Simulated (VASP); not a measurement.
# Mg5Te3 (P4/mmm) in VASP: a series of runs, part 2 of 2

VASP 6.6.1. Earlier steps stand in the parts before.

**4. Single point, PBE**

This run uses another cell than the first one, of 25.31 Å³/atom.

The input, INCAR:

```
PREC     = Accurate       # precision mode
ENCUT    = 600            # plane-wave cutoff, eV
EDIFF    = 1E-6           # SCF threshold, eV
ISMEAR   = 0              # smearing method
SIGMA    = 0.2            # smearing width, eV
LREAL    = False          # projectors in reciprocal space
LASPH    = True           # aspherical terms in the spheres
NELM     = 120            # most SCF steps
ALGO     = Normal         # electronic algorithm
ISIF     = 2              # what is computed and relaxed
LWAVE    = False          # write WAVECAR
LCHARG   = True           # write CHGCAR
GGA      = PE             # functional
LELF     = True           # ELF
LVHAR    = True         
NBANDS   = 24             # bands
GGA_COMPAT= False
```

The input, KPOINTS:

```
regular mesh
0
Gamma
  5 5 2
```

The input, POSCAR:

```
Mg5Te3
1.0
    3.9070742168      0.0000000000      0.0000000000
    0.0000000000      3.9070742168      0.0000000000
    0.0000000000      0.0000000000     13.2617364155
Mg Te
5 3
Direct
    0.0000000000      0.0000000000      0.8763523457
    0.0000000000      0.0000000000      0.1236476543
    0.0000000000      0.0000000000      0.3790766389
    0.0000000000      0.0000000000      0.6209233611
    0.5000000000      0.5000000000      0.0000000000
    0.5000000000      0.5000000000      0.2184420796
    0.5000000000      0.5000000000      0.5000000000
    0.5000000000      0.5000000000      0.7815579204
```

Potentials or basis: VASP PAW PBE potentials, release 64 (Mg, Te).

Run with:

```console
$ cat potpaw_PBE.64/Mg/POTCAR potpaw_PBE.64/Te/POTCAR > POTCAR
$ mpirun -np 1 vasp_std > vasp.out
```

OUTCAR:

```text
PREC = Accurate
   ENCUT = 600
   EDIFF = 1E-6
   ISMEAR = 0
   LREAL = False
   LASPH = True
   NELM = 120
   ISIF = 2
   GGA = PE

 ion  position               nearest neighbor table
   1  0.000  0.000  0.876-   8 3.04   8 3.04   8 3.04   8 3.04   5 3.21   5 3.21   5 3.21   5 3.21
                             2 3.28   4 3.39
   2  0.000  0.000  0.124-   6 3.04   6 3.04   6 3.04   6 3.04   5 3.21   5 3.21   5 3.21   5 3.21
                             1 3.28   3 3.39
[... 533 lines left out ...]
  -------------------------------------------------------------------------------------
  Total       -0.0459553     -0.0459553     -0.1153000      0.0000000      0.0000000     -0.0000000
  in kB       -0.3636993     -0.3636993     -0.9125067      0.0000000      0.0000000     -0.0000000
  external PRESSURE =      -0.5466351 kB  Pullay stress =       0.0000000 kB

 VOLUME and BASIS-vectors are now :
 -----------------------------------------------------------------------------
  energy-cutoff  :      600.00
  volume of cell :      202.44
      direct lattice vectors                 reciprocal lattice vectors
     3.907074217  0.000000000  0.000000000     0.255945996  0.000000000  0.000000000
     0.000000000  3.907074217  0.000000000     0.000000000  0.255945996  0.000000000
     0.000000000  0.000000000 13.261736415     0.000000000  0.000000000  0.075404907

 POSITION                                       TOTAL-FORCE (eV/Angst)
 -----------------------------------------------------------------------------------
      0.00000      0.00000     11.62195         0.000000     -0.000000      0.004197
      0.00000      0.00000      1.63978         0.000000     -0.000000     -0.004197
      0.00000      0.00000      5.02721        -0.000000      0.000000      0.009822
      0.00000      0.00000      8.23452         0.000000      0.000000     -0.009822
      1.95354      1.95354      0.00000        -0.000000      0.000000      0.000000
      1.95354      1.95354      2.89692        -0.000000      0.000000      0.000427
      1.95354      1.95354      6.63087        -0.000000      0.000000      0.000000
      1.95354      1.95354     10.36482        -0.000000     -0.000000     -0.000427
 -----------------------------------------------------------------------------------
    total drift:                                0.000000     -0.000000     -0.000000

  FREE ENERGIE OF THE ION-ELECTRON SYSTEM (eV)
  ---------------------------------------------------
  free  energy   TOTEN  =       -19.6995943079 eV

  energy  without entropy=      -19.6492371568  energy(sigma->0) =      -19.67441573
```

stdout:

```text
POSCAR found type information on POSCAR MgTe
 POSCAR found :  2 types and       8 ions
 scaLAPACK will be used
 LDA part: xc-table for (Slater+PW92), standard interpolation
 POSCAR, INCAR and KPOINTS ok, starting setup
 FFT: planning ... GRIDC
 FFT: planning ... GRID_SOFT
 FFT: planning ... GRID
 WAVECAR not read
 entering main loop
```

Wall time 2.4 min (1 thread of Intel Xeon 8481C, shared host); peak memory 0.34 GiB.

What came out:

| Quantity | Value |
| --- | --- |
| Free energy | -19.6996 eV |
| Pressure | -0.1 GPa |
| Largest force | 0.010 eV/Å |
| Band gap on the k mesh | zero (bands 14 and 15 overlap by 1.83 eV) |

Forces in eV/Å, atoms in the order of the input:
```
Mg   0.000  0.000  0.004
Mg   0.000  0.000 -0.004
Mg   0.000  0.000  0.010
Mg   0.000  0.000 -0.010
Mg   0.000  0.000  0.000
Te   0.000  0.000  0.000
Te   0.000  0.000  0.000
Te   0.000  0.000  0.000
```

Levels at points of the mesh, in eV from the Fermi level:
```tsv
k point	band 9	band 10	band 11	band 12	band 13	band 14	band 15	band 16	band 17	band 18
(0.00, 0.00, 0.00)	-1.73	-1.49	-1.49	-1.14	-1.14	-0.03	0.35	1.25	2.64	3.27
(0.00, 0.00, 0.50)	-1.56	-1.56	-1.10	-1.10	-0.98	-0.69	0.74	1.05	2.49	2.75
```

Caveat: spin-orbit coupling is left out, which moves the levels of the heavy elements.

**5. Single point, PBE**

This run uses another cell than the first one, of 25.31 Å³/atom.

The input, INCAR:

```
ALGO = Normal
EDIFF = 1E-6
ENCUT = 600
GGA = PE
GGA_COMPAT = False
ISIF = 2
ISMEAR = 0
LASPH = True
LCHARG = False
LREAL = False
LWAVE = False
NBANDS = 24
NELM = 120
PREC = Accurate
SIGMA = 0.1
```

The input, KPOINTS:

```
k-points
0
Gamma
  4 4 2
```

POSCAR is that of step 4.

Run with:

```console
$ cat potpaw_PBE.64/Mg/POTCAR potpaw_PBE.64/Te/POTCAR > POTCAR
$ mpirun -np 1 vasp_std > vasp.out
```

Wall time 63 s (1 thread of Intel Xeon (Emerald Rapids), shared host); peak memory 0.34 GiB.

The run converged. Its results:

| Property | Result |
| --- | --- |
| Free energy | -19.3407 eV |
| Pressure | 0.5 GPa |
| Largest force | 0.229 eV/Å |
| Band gap on the k mesh | zero (bands 14 and 15 overlap by 1.50 eV) |

Forces in eV/Å, atoms in the order of the input:
```
Mg   0.000  0.000 -0.089
Mg   0.000  0.000  0.089
Mg   0.000  0.000  0.084
Mg   0.000  0.000 -0.084
Mg   0.000  0.000  0.000
Te   0.000  0.000 -0.229
Te   0.000  0.000  0.000
Te   0.000  0.000  0.229
```

Stress tensor (GPa, compression positive):
```
 0.92  0.00  0.00
 0.00  0.92  0.00
 0.00  0.00 -0.22
```

Levels at points of the mesh, in eV from the Fermi level:
```
           k point  band 10  band 11  band 12  band 13  band 14  band 15  band 16  band 17  band 18  band 19
(0.00, 0.00, 0.00)    -1.52    -1.52    -1.11    -1.11    -0.01     0.34     1.24     2.59     3.26     3.37
(0.50, 0.00, 0.00)    -1.71    -1.07    -0.93    -0.76    -0.35    -0.33     1.87     2.22     3.08     3.36
(0.50, 0.50, 0.00)    -3.39    -3.13    -2.15    -1.37    -1.32    -0.87    -0.46    -0.46     0.55     0.91
(0.00, 0.00, 0.50)    -1.59    -1.08    -1.08    -1.01    -0.68     0.71     1.07     2.45     2.67     2.99
(0.50, 0.00, 0.50)    -2.62    -0.90    -0.81    -0.31    -0.14     0.22     0.51     2.36     3.61     3.73
(0.50, 0.50, 0.50)    -3.67    -2.59    -1.97    -1.93    -1.32    -0.66    -0.66    -0.56    -0.13     1.82
```

Caveat: the k points lie up to 0.40 Å⁻¹ apart, too coarse for converged energies and pressures of a metal; spin-orbit coupling is left out, which moves the levels of the heavy elements.

**6. Single point, PBE**

This run uses another cell than the first one, of 25.62 Å³/atom.

The input, INCAR:

```
SYSTEM = Mg5Te3
ALGO     = Normal         ! electronic algorithm
EDIFF    = 1E-6           ! SCF threshold, eV
ENCUT    = 600            ! plane-wave cutoff, eV
GGA      = PE             ! functional
GGA_COMPAT= .False.      
ISIF     = 2              ! what is computed and relaxed
ISMEAR   = 0              ! smearing method
LASPH    = .True.         ! aspherical terms in the spheres
LCHARG   = .True.         ! write CHGCAR
LELF     = .True.         ! ELF
LREAL    = .False.        ! projectors in reciprocal space
LVHAR    = .True.       
LWAVE    = .False.        ! write WAVECAR
NBANDS   = 24             ! bands
NELM     = 120            ! most SCF steps
PREC     = Accurate       ! precision mode
SIGMA    = 0.2            ! smearing width, eV
```

The input, KPOINTS:

```
k-points
0
Gamma
  4 4 2
  0 0 0
```

The input, POSCAR:

```
Mg5Te3
1.0
    5.0937121419      0.0000000000      0.0000000000
    0.0000000000      5.0937121419      0.0000000000
    0.0000000000      0.0000000000      7.9004170377
Mg Te
5 3
Direct
    0.0000000000      0.5000000000      0.2715758909
    0.0000000000      0.5000000000      0.7284241091
    0.5000000000      0.0000000000      0.2715758909
    0.5000000000      0.0000000000      0.7284241091
    0.0000000000      0.0000000000      0.0000000000
    0.0000000000      0.0000000000      0.5000000000
    0.5000000000      0.5000000000      0.0000000000
    0.5000000000      0.5000000000      0.5000000000
```

Potentials or basis: VASP PAW PBE potentials, release 64 (Mg, Te).

Run with:

```console
$ cat potpaw_PBE.64/Mg/POTCAR potpaw_PBE.64/Te/POTCAR > POTCAR
$ mpirun -np 1 vasp_std > vasp.out
```

OUTCAR:

```text
SYSTEM = Mg5Te3
   EDIFF = 1E-6
   ENCUT = 600
   GGA = PE
   ISIF = 2
   ISMEAR = 0
   LASPH = .True.
   LREAL = .False.
   NELM = 120
   PREC = Accurate

 ion  position               nearest neighbor table
   1  0.000  0.500  0.272-   6 3.12   8 3.12   6 3.12   8 3.12   5 3.33   7 3.33   7 3.33   5 3.33
                             3 3.60   3 3.60   3 3.60   3 3.60   2 3.61
   2  0.000  0.500  0.728-   6 3.12   8 3.12   6 3.12   8 3.12   5 3.33   7 3.33   7 3.33   5 3.33
                             4 3.60   4 3.60   4 3.60   4 3.60   1 3.61
   3  0.500  0.000  0.272-   6 3.12   8 3.12   8 3.12   6 3.12   7 3.33   7 3.33   5 3.33   5 3.33
                             1 3.60   1 3.60   1 3.60   1 3.60   4 3.61
   4  0.500  0.000  0.728-   6 3.12   8 3.12   8 3.12   6 3.12   7 3.33   7 3.33   5 3.33   5 3.33
                             2 3.60   2 3.60   2 3.60   2 3.60   3 3.61
   5  0.000  0.000  0.000-   1 3.33   2 3.33   3 3.33   4 3.33   1 3.33   2 3.33   3 3.33   4 3.33
                             7 3.60   7 3.60   7 3.60   7 3.60
   6  0.000  0.000  0.500-   1 3.12   2 3.12   3 3.12   4 3.12   1 3.12   2 3.12   3 3.12   4 3.12
                             8 3.60   8 3.60   8 3.60   8 3.60
   7  0.500  0.500  0.000-   1 3.33   2 3.33   3 3.33   4 3.33   3 3.33   4 3.33   1 3.33   2 3.33
                             5 3.60   5 3.60   5 3.60   5 3.60
   8  0.500  0.500  0.500-   1 3.12   2 3.12   3 3.12   4 3.12   3 3.12   4 3.12   1 3.12   2 3.12
                             6 3.60   6 3.60   6 3.60   6 3.60

  LATTYP: Found a simple tetragonal cell.
 ALAT       =     5.0937121419
 C/A-ratio  =     1.5510136454

  Lattice vectors:

 A1 = (   5.0937121419,   0.0000000000,   0.0000000000)
 A2 = (   0.0000000000,   5.0937121419,   0.0000000000)
 A3 = (   0.0000000000,   0.0000000000,   7.9004170377)

Analysis of symmetry for initial positions (statically):
=====================================================================
 Subroutine PRICEL returns:
 Original cell was already a primitive cell.

 Routine SETGRP: Setting up the symmetry group for a
 simple tetragonal supercell.

 Subroutine GETGRP returns: Found 16 space group operations
 (whereof 16 operations were pure point group operations)
 out of a pool of 16 trial point group operations.
[... 143 lines left out ...]
   LEPSILON=     F    determine dielectric tensor
   LRPA    =     F    only Hartree local field effects (RPA)
 non-spin polarized calculation
 Gauss-broadening in eV      SIGMA  =   0.20
  energy-cutoff  :      600.00
  volume of cell :      204.98
 maximum number of plane-waves:      6888
 NGX is ok and might be reduce to    42

 number of electron      28.0000001 magnetization

 Free energy of the ion-electron system (eV)
  ---------------------------------------------------
  ext. energy  EPLUGINS =         0.00000000
  ---------------------------------------------------
  free energy    TOTEN  =       -18.70609800 eV

  energy without entropy =      -18.65672156  energy(sigma->0) =      -18.68140978

 E-fermi :   5.0802     XC(G=0):  -9.0120

 val. band max:        4.9515636127   @ k =   0.5000   0.0000   0.0000
 cond. band min:       5.1570965501   @ k =   0.5000   0.5000   0.5000
 fundamental gap:      0.2055329374
 Fermi energy:         5.0802270798

 k-point     1 :       0.0000    0.0000    0.0000
  band No.  band energies     occupation
      1      -7.5108      2.00000
      2      -6.4803      2.00000
      3      -5.2011      2.00000
      4      -1.0808      2.00000
      5       0.4459      2.00000
      6       0.4459      2.00000
[... 313 lines left out ...]
     23      10.4123      0.00000
     24      11.0763      0.00000

------------------------ aborting loop because EDIFF is reached ----------------------------------------

  FORCE on cell =-STRESS in cart. coord.  units (eV):
  Direction    XX          YY          ZZ          XY          YZ          ZX
  --------------------------------------------------------------------------------------
  -------------------------------------------------------------------------------------
  Total        0.1785195      0.1785195     -0.7318612      0.0000000     -0.0000000      0.0000000
  in kB        1.3953313      1.3953313     -5.7203219      0.0000000     -0.0000000      0.0000000
  external PRESSURE =      -0.9765531 kB  Pullay stress =       0.0000000 kB

 VOLUME and BASIS-vectors are now :
 -----------------------------------------------------------------------------
  energy-cutoff  :      600.00
  volume of cell :      204.98
      direct lattice vectors                 reciprocal lattice vectors
     5.093712142  0.000000000  0.000000000     0.196320478  0.000000000  0.000000000
     0.000000000  5.093712142  0.000000000     0.000000000  0.196320478  0.000000000
     0.000000000  0.000000000  7.900417038     0.000000000  0.000000000  0.126575597

 POSITION                                       TOTAL-FORCE (eV/Angst)
 -----------------------------------------------------------------------------------
      0.00000      2.54686      2.14556        -0.000000      0.000000      0.067284
      0.00000      2.54686      5.75485        -0.000000      0.000000     -0.067284
      2.54686      0.00000      2.14556         0.000000     -0.000000      0.067284
      2.54686      0.00000      5.75485         0.000000      0.000000     -0.067284
      0.00000      0.00000      0.00000        -0.000000     -0.000000      0.000000
      0.00000      0.00000      3.95021        -0.000000     -0.000000      0.000000
      2.54686      2.54686      0.00000        -0.000000     -0.000000      0.000000
      2.54686      2.54686      3.95021        -0.000000     -0.000000      0.000000
 -----------------------------------------------------------------------------------
    total drift:                               -0.000000     -0.000000     -0.000000

  FREE ENERGIE OF THE ION-ELECTRON SYSTEM (eV)
  ---------------------------------------------------
  free  energy   TOTEN  =       -18.7060980009 eV

  energy  without entropy=      -18.6567215615  energy(sigma->0) =      -18.68140978
```

OSZICAR:

```text
N       E                     dE             d eps       ncg     rms          rms(c)
DAV:   1     0.943954639563E+02    0.94395E+02   -0.10436E+04   576   0.102E+03
DAV:   2    -0.997366502990E+01   -0.10437E+03   -0.97947E+02   728   0.130E+02
DAV:   3    -0.191773517038E+02   -0.92037E+01   -0.90692E+01   744   0.385E+01
DAV:   4    -0.193534091960E+02   -0.17606E+00   -0.17594E+00   640   0.613E+00
DAV:   5    -0.193580421599E+02   -0.46330E-02   -0.46328E-02   808   0.110E+00    0.102E+01
DAV:   6    -0.187821263898E+02    0.57592E+00   -0.97189E-01   688   0.326E+00    0.656E+00
DAV:   7    -0.187171044551E+02    0.65022E-01   -0.40996E-01   664   0.214E+00    0.168E+00
DAV:   8    -0.187075985164E+02    0.95059E-02   -0.23217E-02   656   0.631E-01    0.693E-01
DAV:   9    -0.187062107186E+02    0.13878E-02   -0.58451E-03   656   0.286E-01    0.114E-01
DAV:  10    -0.187061167360E+02    0.93983E-04   -0.30589E-04   688   0.803E-02    0.698E-02
DAV:  11    -0.187061003121E+02    0.16424E-04   -0.42201E-05   720   0.287E-02    0.272E-02
DAV:  12    -0.187060983563E+02    0.19559E-05   -0.42659E-06   728   0.909E-03    0.117E-02
DAV:  13    -0.187060980009E+02    0.35542E-06   -0.82189E-07   456   0.375E-03
   1 F= -.18706098E+02 E0= -.18681410E+02  d E =-.493764E-01
```

Wall time 2.5 min (1 thread of Intel Xeon 8481C, shared host); peak memory 0.35 GiB.

Results:

```yaml
Free_energy: -18.7061 eV
Pressure: -0.1 GPa
Largest_force: 0.067 eV/Å
Band_gap_on_the_k_mesh: zero (bands 14 and 15 overlap by 1.11 eV)
```

Forces on the atoms (eV/Å):
```
Mg   0.000  0.000  0.067
Mg   0.000  0.000 -0.067
Mg   0.000  0.000  0.067
Mg   0.000  0.000 -0.067
Mg   0.000  0.000  0.000
Te   0.000  0.000  0.000
Te   0.000  0.000  0.000
Te   0.000  0.000  0.000
```

Stress tensor (GPa, compression positive):
```
 0.14  0.00  0.00
 0.00  0.14  0.00
 0.00  0.00 -0.57
```

Caveat: the k points lie up to 0.40 Å⁻¹ apart, too coarse for converged energies and pressures of a metal; spin-orbit coupling is left out, which moves the levels of the heavy elements.

**7. Single point, PBE**

This run uses another cell than the first one, of 46.03 Å³/atom.

The input, INCAR:

```
PREC = Accurate
ENCUT = 600
EDIFF = 1E-6
ISMEAR = 0
SIGMA = 0.2
LREAL = False
LASPH = True
NELM = 120
ALGO = Normal
ISIF = 2
LWAVE = False
LCHARG = False
GGA = PE
NBANDS = 24
GGA_COMPAT = False
```

The input, KPOINTS:

```
Automatic mesh
0
Gamma
  3 3 3
```

The input, POSCAR:

```
Mg5Te3
1.0
    8.6854736292      0.0000000000      0.0000000000
    0.0000000000      8.6854736292      0.0000000000
    0.0000000000      0.0000000000      4.8817910184
Mg Te
5 3
Direct
    0.8259473856      0.5000000000      0.0000000000
    0.1740526144      0.5000000000      0.0000000000
    0.5000000000      0.8259473856      0.0000000000
    0.5000000000      0.1740526144      0.0000000000
    0.0000000000      0.0000000000      0.5000000000
    0.5000000000      0.5000000000      0.0000000000
    0.0000000000      0.5000000000      0.5000000000
    0.5000000000      0.0000000000      0.5000000000
```

Run with:

```console
$ cat potpaw_PBE.64/Mg/POTCAR potpaw_PBE.64/Te/POTCAR > POTCAR
$ mpirun -np 1 vasp_std > vasp.out
```

It took 86 s on 1 thread of Intel Xeon 8481C, shared host; peak memory 0.48 GiB.

It converged, with:

```
Free energy            : -17.3266 eV
Pressure               : 0.0 GPa
Largest force          : 0.017 eV/Å
Band gap on the k mesh : zero (bands 14 and 15 overlap by 1.66 eV)
```

Forces in eV/Å, atoms in the order of the input:
```
Mg  -0.017  0.000  0.000
Mg   0.017  0.000  0.000
Mg   0.000 -0.017  0.000
Mg   0.000  0.017  0.000
Mg   0.000  0.000  0.000
Te   0.000  0.000  0.000
Te   0.000  0.000  0.000
Te   0.000  0.000  0.000
```

Levels at points of the mesh, in eV from the Fermi level:
| k point | band 12 | band 13 | band 14 | band 15 | band 16 | band 17 |
| --- | --- | --- | --- | --- | --- | --- |
| (0.00, 0.00, 0.00) | -1.88 | -1.78 | -0.94 | -0.92 | 0.51 | 1.32 |

Caveat: the k points lie up to 0.43 Å⁻¹ apart, too coarse for converged energies and pressures of a metal; spin-orbit coupling is left out, which moves the levels of the heavy elements.

**8. The runs side by side**

| cell | k mesh | smearing | gap on the mesh (eV) | pressure (GPa) | largest force (eV/Å) |
| --- | --- | --- | --- | --- | --- |
| a = 3.982, b = 3.982, c = 13.135 Å, 8 atoms, atomic positions A | 4 × 4 × 2 | gaussian 0.2 eV | none | -0.1 | 0.03 |
| a = 3.868, b = 3.868, c = 13.613 Å, 8 atoms, atomic positions B | 4 × 4 × 2 | gaussian 0.2 eV | none | -0.1 | 0.07 |
| a = 3.907, b = 3.907, c = 13.262 Å, 8 atoms, atomic positions C | 5 × 5 × 2 | gaussian 0.2 eV | none | -0.1 | 0.01 |
| a = 3.907, b = 3.907, c = 13.262 Å, 8 atoms, atomic positions C | 4 × 4 × 2 | gaussian 0.1 eV | none | 0.5 | 0.23 |
| a = 5.094, b = 5.094, c = 7.900 Å, 8 atoms, atomic positions D | 4 × 4 × 2 | gaussian 0.2 eV | none | -0.1 | 0.07 |
| a = 8.685, b = 8.685, c = 4.882 Å, 8 atoms, atomic positions E | 3 × 3 × 3 | gaussian 0.2 eV | none | 0.0 | 0.02 |

Alike in all rows: task single point; level PBE; potentials or basis VASP PAW PBE potentials, release 64 (Mg, Te); no spin polarisation; cutoff (eV) 600.

Caveats: some runs use coarse meshes; spin-orbit coupling is left out, which moves the levels of the heavy elements.

Absolute energies hang on the potentials; compare differences alone.

The gap in the log of VASP goes by the Fermi energy; the results here count the filled bands.